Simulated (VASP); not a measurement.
# TiC (rocksalt type) (Fm-3m) in VASP: single point with PBEsol

Aim: the single point of TiC (rocksalt type) with PBEsol.

Everything below comes from runs of VASP 6.6.1. Logs are shortened: lines on timing, memory, paths and dates and some standing lists are left out, and cuts for length are marked.

## 1. The cell of the first run

The structure is cubic, space group Fm-3m (No. 225). Conventional cell: a = 3.848 Å, b = 3.848 Å, c = 3.848 Å, α = 90.00°, β = 90.00°, γ = 90.00°. Ti (site symmetry m-3m) has 6 C at 1.92 Å within 2.6 Å. C (site symmetry m-3m) has 6 Ti at 1.92 Å within 2.6 Å.

## 2. Single point, PBEsol (7.12 Å³/atom)

Contents of INCAR:

```
SYSTEM = TiC
PREC     = Accurate       ! precision mode
ENCUT    = 600            ! plane-wave cutoff, eV
EDIFF    = 1E-6           ! SCF threshold, eV
ISMEAR   = -1             ! smearing method
SIGMA    = 0.08           ! smearing width, eV
LREAL    = .False.        ! projectors in reciprocal space
LASPH    = .True.         ! aspherical terms in the spheres
NELM     = 120            ! most SCF steps
ALGO     = Normal         ! electronic algorithm
ISIF     = 2              ! what is computed and relaxed
LWAVE    = .False.        ! write WAVECAR
LCHARG   = .True.         ! write CHGCAR
GGA      = PS             ! functional
LELF     = .True.         ! ELF
LVHAR    = .True.       
NBANDS   = 15             ! bands
GGA_COMPAT= .False.
```

Contents of KPOINTS:

```
regular mesh
0
Gamma
  17 17 17
  0 0 0
```

Contents of POSCAR:

```
TiC
1.0
    0.0000000000      1.9240621104      1.9240621104
    1.9240621104      0.0000000000      1.9240621104
    1.9240621104      1.9240621104      0.0000000000
Ti C
1 1
Direct
    0.0000000000      0.0000000000      0.0000000000
    0.5000000000      0.5000000000      0.5000000000
```

Potentials or basis: VASP PAW PBE potentials, release 64 (Ti_sv, C).

Run with:

```bash
cat potpaw_PBE.64/Ti_sv/POTCAR potpaw_PBE.64/C/POTCAR > POTCAR
mpirun -np 1 vasp_std > vasp.out
```

OUTCAR:

```text
SYSTEM = TiC
   PREC = Accurate
   ENCUT = 600
   EDIFF = 1E-6
   ISMEAR = -1
   LREAL = .False.
   LASPH = .True.
   NELM = 120
   ISIF = 2
   GGA = PS

 ion  position               nearest neighbor table
   1  0.000  0.000  0.000-   2 1.92   2 1.92   2 1.92   2 1.92   2 1.92   2 1.92
   2  0.500  0.500  0.500-   1 1.92   1 1.92   1 1.92   1 1.92   1 1.92   1 1.92

  LATTYP: Found a face centered cubic cell.
 ALAT       =     3.8481242208

  Lattice vectors:

 A1 = (   0.0000000000,   1.9240621104,   1.9240621104)
 A2 = (   1.9240621104,   0.0000000000,   1.9240621104)
 A3 = (   1.9240621104,   1.9240621104,   0.0000000000)

Analysis of symmetry for initial positions (statically):
=====================================================================
 Subroutine PRICEL returns:
 Original cell was already a primitive cell.

 Routine SETGRP: Setting up the symmetry group for a
 face centered cubic supercell.

 Subroutine GETGRP returns: Found 48 space group operations
 (whereof 48 operations were pure point group operations)
 out of a pool of 48 trial point group operations.

The static configuration has the point symmetry O_h .

Analysis of symmetry for dynamics (positions and initial velocities):
=====================================================================
 Subroutine PRICEL returns:
 Original cell was already a primitive cell.

 Routine SETGRP: Setting up the symmetry group for a
 face centered cubic supercell.

 Subroutine GETGRP returns: Found 48 space group operations
 (whereof 48 operations were pure point group operations)
 out of a pool of 48 trial point group operations.

The dynamic configuration has the point symmetry O_h .

 Subroutine INISYM returns: Found 48 space group operations
 (whereof 48 operations are pure point group operations),
 and found     1 'primitive' translations

----------------------------------------------------------------------------------------

                                     Primitive cell

  volume of cell :      14.2458

  direct lattice vectors                    reciprocal lattice vectors
     0.000000000  1.924062110  1.924062110    -0.259866871  0.259866871  0.259866871
     1.924062110  0.000000000  1.924062110     0.259866871 -0.259866871  0.259866871
     1.924062110  1.924062110  0.000000000     0.259866871  0.259866871 -0.259866871

  length of vectors
     2.721034731  2.721034731  2.721034731     0.450102624  0.450102624  0.450102624

  position of ions in fractional coordinates (direct lattice)
     0.000000000  0.000000000  0.000000000
     0.500000000  0.500000000  0.500000000

  ion indices of the primitive-cell ions
   primitive index   ion index
                 1           1
                 2           2

----------------------------------------------------------------------------------------

 KPOINTS: regular mesh

Automatic generation of k-mesh.
 Grid dimensions read from file:
 generate k-points for:   17   17   17

 Generating k-lattice:

  Cartesian coordinates                     Fractional coordinates (reciprocal lattice)
    -0.015286287  0.015286287  0.015286287     0.058823529  0.000000000  0.000000000
     0.015286287 -0.015286287  0.015286287     0.000000000  0.058823529  0.000000000
     0.015286287  0.015286287 -0.015286287     0.000000000  0.000000000  0.058823529

  Length of vectors
     0.026476625  0.026476625  0.026476625

  Shift w.r.t. Gamma in fractional coordinates (k-lattice)
     0.000000000  0.000000000  0.000000000

 Subroutine IBZKPT returns following result:
 ===========================================

 Found    165 irreducible k-points:

 Following reciprocal coordinates:
            Coordinates               Weight
  0.000000  0.000000  0.000000      1.000000
  0.058824  0.000000  0.000000      8.000000
  0.117647  0.000000  0.000000      8.000000
  0.176471  0.000000  0.000000      8.000000
  0.235294  0.000000  0.000000      8.000000
  0.294118  0.000000  0.000000      8.000000
[... 16 lines left out ...]
 -0.176471  0.058824  0.000000     24.000000
 -0.117647  0.058824  0.000000     24.000000
 [... further k-points ...]
   k-points           NKPTS =    165   k-points in BZ     NKDIM =    165   number of bands    NBANDS=     15
   number of dos      NEDOS =    301   number of ions     NIONS =      2
   total plane-waves  NPLWV =  13824
   dimension x,y,z NGX =    24 NGY =   24 NGZ =   24
   dimension x,y,z NGXF=    48 NGYF=   48 NGZF=   48
   ions per type =               1   1
   NGX,Y,Z   is equivalent  to a cutoff of  14.66, 14.66, 14.66 a.u.
   NGXF,Y,Z  is equivalent  to a cutoff of  29.33, 29.33, 29.33 a.u.
 SYSTEM =  TiC
   PREC   = accura    normal or accurate (medium, high low for compatibility)
   ISTART =      0    job   : 0-new  1-cont  2-samecut
   ICHARG =      2    charge: 1-file 2-atom 10-const
   ISPIN  =      1    spin polarized calculation?
   LNONCOLLINEAR =      F non collinear calculations
   LSORBIT =      F    spin-orbit coupling
   LASPH  =      T    aspherical Exc in radial PAW
   ENCUT  =  600.0 eV  44.10 Ry    6.64 a.u.   5.43  5.43  5.43*2*pi/ulx,y,z
   NELM   =    120;   NELMIN=  2; NELMDL= -5     # of ELM steps
   EDIFF  = 0.1E-05   stopping-criterion for ELM
   LREAL  =      F    real-space projection
   EDIFFG = 0.1E-04   stopping-criterion for IOM
   NSW    =      0    number of steps for IOM
   IBRION =     -1    ionic relax: 0-MD 1-quasi-New 2-CG
   NFREE  =      0    steps in history (QN), initial steepest desc. (CG)
   ISIF   =      2    stress and relaxation
   ISYM   =      2    0-nonsym 1-usesym 2-fastsym
   POTIM  = 0.5000    time-step for ionic-motion
   TEBEG  =    0.0;   TEEND  =   0.0 temperature during run
   PSTRESS=    0.0 pullay stress
   NELECT =      16.0000    total number of electrons
   NUPDOWN=      -1.0000    fix difference up-down
   EMIN   =  10.00;   EMAX   =-10.00  energy-range for DOS
   EFERMI =   0.00;   METHOD = LEGACY
   ISMEAR =    -1;   SIGMA  =   0.08  broadening in eV -4-tet -1-fermi 0-gaus
   EFERMI_NEDOS =   21; number of points for ismear=-14 and -15
   IALGO  =     38    algorithm
   IMIX   =      4    mixing-type and parameters
     AMIX     =   0.40;   BMIX     =  1.00
     AMIX_MAG =   1.60;   BMIX_MAG =  1.00
  volume/ion in A,a.u.               =       7.12        48.07
  Fermi-wavevector in a.u.,A,eV,Ry     =   1.701711  3.215767 39.400015  2.895819
  Thomas-Fermi vector in A             =   2.781613
   LORBIT       =      0    0 simple, 1 ext, 2 COOP (PROOUT), +10 PAW based schemes
   GGA     = PS    functional components
   LHFCALC =     F    Hartree Fock is set to
   AEXX    =    0.0000 exact exchange contribution
   IVDW    =     0    specifies the selected vdW correction
   LEPSILON=     F    determine dielectric tensor
   LRPA    =     F    only Hartree local field effects (RPA)
 non-spin polarized calculation
  energy-cutoff  :      600.00
  volume of cell :       14.25
 maximum number of plane-waves:       531
 NGX is ok and might be reduce to    24

 number of electron      16.0000000 magnetization

 Free energy of the ion-electron system (eV)
  ---------------------------------------------------
  ext. energy  EPLUGINS =         0.00000000
  ---------------------------------------------------
  free energy    TOTEN  =       -17.59965516 eV

  energy without entropy =      -17.59494218  energy(sigma->0) =      -17.59729867

 E-fermi :  14.0850     XC(G=0): -14.8030

 val. band max:       14.0286825350   @ k =   0.3529   0.2941   0.0000
 cond. band min:      14.1324596324   @ k =   0.4706   0.4118   0.0000
 fundamental gap:      0.1037770974
 Fermi energy:        14.0850456249

 k-point     1 :       0.0000    0.0000    0.0000
  band No.  band energies     occupation
      1     -41.4184      2.00000
      2     -17.1058      2.00000
      3     -17.1058      2.00000
      4     -17.1058      2.00000
      5       0.2157      2.00000
      6      14.6750      0.00125
      7      14.6750      0.00125
      8      14.6750      0.00125
      9      16.2436      0.00000
     10      16.2436      0.00000
     11      16.2436      0.00000
     12      16.5332      0.00000
     13      16.5332      0.00000
     14      29.3607      0.00000
     15      30.5425      0.00000

 k-point     2 :       0.0588    0.0000    0.0000
  band No.  band energies     occupation
      1     -41.4072      2.00000
      2     -17.1708      2.00000
      3     -17.1106      2.00000
      4     -17.1106      2.00000
      5       0.3461      2.00000
      6      14.1595      0.56551
      7      14.5038      0.01060
      8      14.5038      0.01060
      9      15.3524      0.00000
     10      15.3524      0.00000
     11      16.5787      0.00000
     12      17.7870      0.00000
     13      17.7870      0.00000
     14      29.5600      0.00000
     15      30.6520      0.00000

 k-point     3 :       0.1176    0.0000    0.0000
  band No.  band energies     occupation
      1     -41.3751      2.00000
      2     -17.3540      2.00000
      3     -17.1241      2.00000
      4     -17.1241      2.00000
      5       0.7203      2.00000
      6      13.1484      1.99998
      7      13.5861      1.99609
      8      13.5861      1.99609
      9      15.3475      0.00000
     10      15.3475      0.00000
     11      17.1003      0.00000
     12      19.2695      0.00000
     13      19.2695      0.00000
     14      30.0196      0.00000
     15      30.9417      0.00000
[... 343 lines left out ...]
 k-point    23 :      -0.1765    0.0588    0.0000
  band No.  band energies     occupation
      1     -41.2986      2.00000
      2     -17.7377      2.00000
      3     -17.2170      2.00000
      4     -17.1281      2.00000
      5       1.6261      2.00000
      6      11.4749      2.00000
      7      11.9485      2.00000
      8      12.3316      2.00000
      9      15.5941      0.00000
     10      16.4326      0.00000
     11      17.9414      0.00000
     12      20.5601      0.00000
     13      22.1063      0.00000
     14      30.1513      0.00000
     15      31.7953      0.00000

 k-point    24 :      -0.1176    0.0588    0.0000
  band No.  band energies     occupation
      1     -41.3513      2.00000
      2     -17.4605      2.00000
      3     -17.1825      2.00000
      4     -17.1121      2.00000
      5       0.9963      2.00000
      6      12.6346      2.00000
      7      12.9040      2.00000
      8      13.1159      1.99999
      9      15.1255      0.00000
     10      16.0616      0.00000
     11      17.4910      0.00000
     12      19.1772      0.00000
     13      20.6313      0.00000
     14      30.3061      0.00000
     15      31.1134      0.00000

 [... further k-points ...]

------------------------ aborting loop because EDIFF is reached ----------------------------------------

  FORCE on cell =-STRESS in cart. coord.  units (eV):
  Direction    XX          YY          ZZ          XY          YZ          ZX
  --------------------------------------------------------------------------------------
  -------------------------------------------------------------------------------------
  Total       14.7442518     14.7442518     14.7442518      0.0000000      0.0000000      0.0000000
  in kB     1658.2349515   1658.2349515   1658.2349515      0.0000000      0.0000000      0.0000000
  external PRESSURE =    1658.2349515 kB  Pullay stress =       0.0000000 kB

 VOLUME and BASIS-vectors are now :
 -----------------------------------------------------------------------------
  energy-cutoff  :      600.00
  volume of cell :       14.25
      direct lattice vectors                 reciprocal lattice vectors
     0.000000000  1.924062110  1.924062110    -0.259866871  0.259866871  0.259866871
     1.924062110  0.000000000  1.924062110     0.259866871 -0.259866871  0.259866871
     1.924062110  1.924062110  0.000000000     0.259866871  0.259866871 -0.259866871

 POSITION                                       TOTAL-FORCE (eV/Angst)
 -----------------------------------------------------------------------------------
      0.00000      0.00000      0.00000         0.000000      0.000000      0.000000
      1.92406      1.92406      1.92406        -0.000000     -0.000000     -0.000000
 -----------------------------------------------------------------------------------
    total drift:                                0.000000     -0.000000     -0.000000

  FREE ENERGIE OF THE ION-ELECTRON SYSTEM (eV)
  ---------------------------------------------------
  free  energy   TOTEN  =       -17.5996551647 eV

  energy  without entropy=      -17.5949421819  energy(sigma->0) =      -17.59729867
```

Wall time 20 s (1 thread of Intel Xeon 8481C, shared host); peak memory 0.18 GiB.

What came out:

```yaml
Free_energy: -17.5997 eV
Pressure: 165.8 GPa
Band_gap_on_the_k_mesh: zero (bands 8 and 9 overlap by 1.10 eV)
```

Caveat: the cell stands under pressure; the PAW data sets were made with another functional, which shifts forces and pressure a little.

The gap in the log of VASP goes by the Fermi energy; the results here count the filled bands.